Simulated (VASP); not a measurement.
## Mg: single point with PBEsol

Mg:

```
Mg
1.0
     3.19260    0.00000    0.00000
    -1.59630    2.76487    0.00000
     0.00000    0.00000    5.09422
Mg
2
Direct
  0.33333 0.66667 0.25000
  0.66667 0.33333 0.75000
```

```
Program                : VASP 6.6.1
Task                   : single point
Functional             : PBEsol
Potentials or basis    : VASP PAW PBE potentials, release 64 (Mg)
Cutoff                 : 600 eV
k mesh                 : 12 × 12 × 8
Occupations            : gaussian, width 0.1 eV
Spin                   : no spin polarisation
Dipole correction      : no
Further INCAR settings : ALGO = Normal; EDIFF = 1e-06; NBANDS = 9
```

```json
{
  "Pressure": "0.0 GPa",
  "Band gap on the k mesh": "zero (bands 2 and 3 overlap by 2.03 eV)"
}
```

Levels at points of the mesh, in eV from the Fermi level:
```
           k point  band 1  band 2  band 3  band 4  band 5  band 6  band 7
(0.00, 0.00, 0.00)   -6.95   -1.56   -1.00   10.93   10.93   11.05   11.05
(0.50, 0.00, 0.00)   -2.15   -2.14    2.79    3.13    3.53    3.89    6.88
(0.00, 0.00, 0.50)   -5.50   -5.50    5.43    5.43   11.70   11.70   11.70
(0.50, 0.00, 0.50)   -1.07   -1.07   -0.39   -0.39    8.09    8.09    8.18
```

It took 24 s on 1 thread of Intel Xeon 8481C, with other jobs on the host, peak memory 0.2 GiB.

Caveat: the PAW data sets were made with another functional, which shifts forces and pressure a little.
